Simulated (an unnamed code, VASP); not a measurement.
## One calculation of MoS2, two programs

Contents of INCAR:

```
PREC = Accurate ; ENCUT = 520
EDIFF = 1E-7 ; ISMEAR = 0
SIGMA = 0.05 ; LREAL = False
LASPH = True ; NELM = 80
ALGO = Normal ; ISIF = 2
LWAVE = False ; LCHARG = False
GGA = PE ; IVDW = 12
NBANDS = 20
```

The input KPOINTS:

```
Automatic mesh
0
Gamma
  12 12 12
```

Contents of POSCAR:

```
MoS2
1.0
    1.5764743791      0.9101779071      5.9965349799
   -1.5764743791      0.9101779071      5.9965349799
    0.0000000000     -1.8203558143      5.9965349799
Mo S
1 2
Direct
   -0.0153914510     -0.0153914510      0.0471291952
    0.7535591261      0.7535591261      0.7535591261
    0.5797236023      0.5797236023      0.5797236023
```

Input for the unnamed code:

```yaml
crystal:
  lattice:
    - [1.5764743791, 0.9101779071, 5.9965349799]
    - [-1.5764743791, 0.9101779071, 5.9965349799]
    - [0.0, -1.8203558143, 5.9965349799]
  atoms:
    - { symbol: Mo, position: [-0.015391451, -0.015391451, 0.0471291952] }
    - { symbol: S, position: [0.7535591261, 0.7535591261, 0.7535591261] }
    - { symbol: S, position: [0.5797236023, 0.5797236023, 0.5797236023] }
basis:
  ecutwfc: 420
kpoints:
  mp_grid: { grid: [12, 12, 12] }
hamiltonian:
  xc: pbe
  dispersion: d3bj
scf:
  occupations: { method: gaussian, width: 0.05 }
output:
  forces: true
  stress: true
  eigenvalues: true
```

Change from the starting cell: all Mo atoms moved +0.150 Å, as atom 1 towards its neighbour atom 2 (S) at 2.399 Å.

Alike in both runs: task single point; functional PBE; dispersion D3(BJ); k mesh 12 × 12 × 12; occupations gaussian, width 0.05 eV; no spin polarisation.

|  | VASP | unnamed code |
| --- | --- | --- |
| version | VASP 6.6.1 | unnamed code |
| potentials or method | VASP PAW PBE potentials, release 64 (Mo_sv, S) | scalar-relativistic, plane waves, PAW |
| plane-wave cutoff (eV) | 520 | 420 |
| valence electrons in the cell | 26 | 26 |

|  | VASP | unnamed code | unnamed code less VASP |
| --- | --- | --- | --- |
| gap on the k mesh at the Fermi level (eV) | 0.52 | 0.51 | -0.017 |
| least direct gap on the mesh (eV) | 1.40 | 1.39 | -0.013 |
| pressure (GPa) | 1.7 | 1.8 | +0.15 |
| traceless stress, the component that is largest in VASP (GPa) | -2.69 | -2.73 | -0.041 |
| rms of the force components (eV/Å) | 1.574 | 1.578 | +0.0039 |

Atom by atom the forces differ by 0.008 eV/Å (rms over components).

How long it took:

- unnamed code: 18 s of wall time on 1 thread of an Intel Xeon 6975P-C (Granite Rapids), started by `dft run input.yaml --threads 1 --pin off --max-ram 2560MiB --backend cpu --events-out ev --progress --plain --runs-dir out`.

Each time is that of a single run on a host shared with other jobs, which can slow it. A run may also have computed things that aren't shown. The unnamed code was a development build.
